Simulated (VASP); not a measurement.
Write the native input for VASP 6.6.1 that does the following.

```yaml
Task: single point
Functional: PBE
Potentials_or_basis: VASP PAW PBE potentials, release 64 (S)
Cutoff: 500 eV
k_mesh: 4 × 3 × 2
Occupations: gaussian, width 0.1 eV
Spin: no spin polarisation
Dipole_correction: no
Further_INCAR_settings: ALGO = Normal; EDIFF = 1e-06; NBANDS = 20; ISYM = 0
```

The structure of S lies in POSCAR:

```
S
1.0
    5.6780537900      0.0000000000      0.0000000000
    0.0000000000      5.6780537900      0.0000000000
    0.0000000000      0.0000000000      2.9496155800
S
4
Direct
    0.8833913800      0.8833913800      0.5000000000
    0.1166086200      0.1166086200      0.5000000000
    0.3833913800      0.6166086200      0.0000000000
    0.6166086200      0.3833913800      0.0000000000
```

The input as run:

INCAR

```
SYSTEM = S
  PREC = Accurate
  ENCUT = 500
  EDIFF = 1E-6
  ISMEAR = 0
  SIGMA = 0.1
  LREAL = .False.
  LASPH = .True.
  NELM = 120
  ALGO = Normal
  ISIF = 2
  LWAVE = .False.
  LCHARG = .False.
  GGA = PE
  ISYM = 0
  NBANDS = 20
  GGA_COMPAT = .False.
```

KPOINTS

```
Automatic mesh
0
Gamma
  4 3 2
  0 0 0
```

Potentials or basis: VASP PAW PBE potentials, release 64 (S).

Command:

```console
$ cat potpaw_PBE.64/S/POTCAR > POTCAR
$ mpirun -np 1 vasp_std > vasp.out
```

Results of the run:

```yaml
Pressure: 3.5 GPa
Largest_force: 0.168 eV/Å
Band_gap_on_the_k_mesh: zero (bands 12 and 13 overlap by 0.84 eV)
```

Caveat: the k points lie up to 1.07 Å⁻¹ apart, too coarse for converged energies and pressures of a metal; this functional lacks dispersion, which holds the molecules together, so the pressure and a relaxed volume are unreliable.

It took 18 s on 1 thread of Intel(R) Xeon(R) Platinum 8259CL CPU @ 2.50GHz (Skylake/Cascade Lake), on a shared host, peak memory 0.19 GiB.
